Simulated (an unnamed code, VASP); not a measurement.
## Te2Mo in VASP and in the unnamed code

File INCAR:

```
SYSTEM = Te2Mo
PREC     = Accurate       ! precision mode
ENCUT    = 520            ! plane-wave cutoff, eV
EDIFF    = 1E-6           ! SCF threshold, eV
ISMEAR   = 0              ! smearing method
SIGMA    = 0.05           ! smearing width, eV
LREAL    = .FALSE.        ! projectors in reciprocal space
LASPH    = .TRUE.         ! aspherical terms in the spheres
NELM     = 80             ! most SCF steps
ALGO     = Normal         ! electronic algorithm
ISIF     = 2              ! what is computed and relaxed
LWAVE    = .FALSE.        ! write WAVECAR
LCHARG   = .FALSE.        ! write CHGCAR
LDIPOL   = .TRUE.       
IDIPOL   = 3            
DIPOL    = 0.5 0.5 0.397
GGA      = PE             ! functional
IVDW     = 12             ! dispersion correction
NBANDS   = 35             ! bands
```

The input KPOINTS:

```
regular mesh
0
G
  9 9 1
  0 0 0
```

POSCAR

```
Te2Mo
1.0
    3.5038816881      0.0000000000      0.0000000000
   -1.7519408440      3.0344505538      0.0000000000
    0.0000000000      0.0000000000     24.7677198395
Te Mo
4 2
Direct
    0.3333333333      0.6666666667      0.1816881017
    0.3333333333      0.6666666667      0.3284056818
    0.8333333333      0.6666666667      0.4656811364
    0.8333333333      0.6666666667      0.6123987165
    0.6666666667      0.3333333333      0.2550468917
    1.1666666667      0.3333333333      0.5390399264
```

Input for the unnamed code:

```yaml
crystal:
  lattice:
    - [3.5038816881, 0.0, 0.0]
    - [-1.751940844, 3.0344505538, 0.0]
    - [0.0, 0.0, 24.7677198395]
  atoms:
    - { symbol: Te, position: [0.3333333333, 0.6666666667, 0.1816881017] }
    - { symbol: Mo, position: [0.6666666667, 0.3333333333, 0.2550468917] }
    - { symbol: Te, position: [0.3333333333, 0.6666666667, 0.3284056818] }
    - { symbol: Te, position: [0.8333333333, 0.6666666667, 0.4656811364] }
    - { symbol: Mo, position: [1.1666666667, 0.3333333333, 0.5390399264] }
    - { symbol: Te, position: [0.8333333333, 0.6666666667, 0.6123987165] }
basis:
  ecutwfc: 420
kpoints:
  mp_grid: { grid: [9, 9, 1] }
hamiltonian:
  xc: pbe
  pseudopotentials: { kind: paw, paw: { folder: soft_1 } }
  dispersion: d3bj
scf:
  occupations: { method: gaussian, width: 0.05 }
output:
  forces: true
  eigenvalues: true
efield:
  axis: 3
  dipole_correction: true
  ramp_width: 0.04
```

Alike in both runs: task single point; functional PBE; dispersion D3(BJ); k mesh 9 × 9 × 1; occupations gaussian, width 0.05 eV; no spin polarisation.

|  | VASP | unnamed code |
| --- | --- | --- |
| version | VASP 6.6.1 | unnamed code |
| potentials or method | VASP PAW PBE potentials, release 64 (Te, Mo_sv) | scalar-relativistic, plane waves, PAW |
| plane-wave cutoff (eV) | 520 | 420 |
| valence electrons in the cell | 52 | 92 |

VASP gave:

* gap on the k mesh at the Fermi level (eV): 1.07
* least direct gap on the mesh (eV): 1.16
* rms of the force components (eV/Å): 0.004

Task: What did the unnamed code give for the same quantities?

Result: gap on the k mesh at the Fermi level (eV): 1.07; least direct gap on the mesh (eV): 1.16; rms of the force components (eV/Å): 0.010.

VASP's potentials hold 52 valence electrons a cell and the unnamed code's 92, so a difference there can come from the potentials and not from the codes.

Neither program's run includes spin-orbit coupling.

Cost of the runs:

- unnamed code: 20 s of wall time on 2 threads of an Arm Neoverse V2, started by `dft run input.yaml --threads 2 --pin off --max-ram 6144MiB --backend cpu --events-out ev --progress --plain --runs-dir out`.

Each run was timed once on a host shared with other jobs, which can slow it. A run may also have computed things that aren't shown. The unnamed code was a development build.
